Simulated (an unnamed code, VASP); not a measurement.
Two plane-wave programs on CaF2

INCAR

```
  PREC = Accurate
  ENCUT = 600
  EDIFF = 1E-6
  ISMEAR = 0
  SIGMA = 0.05
  LREAL = F
  LASPH = T
  NELM = 120
  ALGO = Normal
  ISIF = 2
  LWAVE = F
  LCHARG = F
  GGA = PE
  NBANDS = 19
  GGA_COMPAT = F
```

The input KPOINTS:

```
Automatic mesh
0
Gamma
  10 10 10
```

Contents of POSCAR:

```
CaF2
1.0
    0.0000000000      2.5702046539      3.0842455847
    2.5702046539      0.0000000000      3.0842455847
    2.5702046539      2.5702046539      0.0000000000
Ca F
1 2
Direct
    0.0000000000      0.0000000000      0.0000000000
    0.2500000000      0.2500000000      0.2500000000
    0.7500000000      0.7500000000      0.7500000000
```

Input for the unnamed code:

```yaml
crystal:
  lattice:
    - [0.0, 2.5702046539, 3.0842455847]
    - [2.5702046539, 0.0, 3.0842455847]
    - [2.5702046539, 2.5702046539, 0.0]
  atoms:
    - { symbol: Ca, position: [0.0, 0.0, 0.0] }
    - { symbol: F, position: [0.25, 0.25, 0.25] }
    - { symbol: F, position: [0.75, 0.75, 0.75] }
basis:
  ecutwfc: 420
kpoints:
  mp_grid: { grid: [10, 10, 10] }
hamiltonian:
  xc: pbe
scf:
  occupations: { method: gaussian, width: 0.05 }
output:
  forces: true
  stress: true
  eigenvalues: true
```

Alike in both runs: task single point; functional PBE; k mesh 10 × 10 × 10; occupations gaussian, width 0.05 eV; no spin polarisation.

|  | VASP | unnamed code |
| --- | --- | --- |
| version | VASP 6.6.1 | unnamed code |
| potentials or method | VASP PAW PBE potentials, release 64 (Ca_sv, F), cutoff 600 eV | scalar-relativistic, plane waves, PAW |
| valence electrons in the cell | 24 | 24 |

```tsv
	VASP	unnamed code	unnamed code less VASP
gap on the k mesh at the Fermi level (eV)	6.04	6.06	+0.019
least direct gap on the mesh (eV)	6.29	6.31	+0.017
pressure (GPa)	2.3	2.1	-0.19
traceless stress, the component that is largest in VASP (GPa)	-15.62	-15.72	-0.105
```

With one functional, cell and mesh, what is left measures potentials, basis and numerics.

Time and hardware:

- unnamed code: 10 s of wall time on 1 thread of an Intel Xeon at 2.5 GHz (Skylake/Cascade Lake), started by `dft run input.yaml --threads 1 --pin off --max-ram 2560MiB --backend cpu --events-out ev --progress --plain --runs-dir out`.

Each run was timed once on a shared host, so it is rough. A run may also have computed things that aren't shown. The unnamed code was a development build.
